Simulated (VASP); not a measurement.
Ge: single point with PBEsol

Ge:

```xyz
2
Lattice="0.0000 2.8006 2.8289 2.8006 0.0000 2.8289 2.8006 2.8006 0.0000" Properties=species:S:1:pos:R:3 pbc="T T T"
Ge    0.0000    0.0000    0.0000
Ge    1.4003    1.4003    1.4145
```

| Quantity | Value |
| --- | --- |
| Program | VASP 6.6.1 |
| Task | single point |
| Functional | PBEsol |
| Potentials or basis | VASP PAW PBE potentials, release 64 (Ge_d) |
| Cutoff | 500 eV |
| k mesh | 6 × 6 × 6 |
| Occupations | fermi-dirac, width 0.05 eV |
| Spin | no spin polarisation |

```json
{
 "Pressure": "1.9 GPa",
 "Band gap on the k mesh": "0.15 eV"
}
```

Stress tensor (GPa, compression positive):
```
2.16 0.00 0.00
0.00 2.16 0.00
0.00 0.00 1.43
```

Levels at points of the mesh, in eV from the valence-band top:
| k point | band 12 | band 13 | band 14 | band 15 | band 16 | band 17 |
| --- | --- | --- | --- | --- | --- | --- |
| (0.00, 0.00, 0.00) | -0.08 | 0.00 | 0.00 | 0.15 | 2.49 | 2.49 |
| (0.50, 0.00, 0.00) | -7.75 | -1.51 | -1.42 | 0.15 | 3.66 | 3.72 |
| (0.50, 0.50, 0.00) | -9.04 | -3.14 | -3.14 | 0.66 | 0.66 | 9.62 |
| (0.50, 0.00, 0.50) | -8.99 | -3.21 | -3.21 | 0.58 | 0.58 | 9.63 |

It took 27 s on 1 thread of Intel Xeon 8481C (shared host), peak memory 0.17 GiB.

Caveat: the PAW data sets were made with another functional, which shifts forces and pressure a little. A k mesh can miss the band edges.
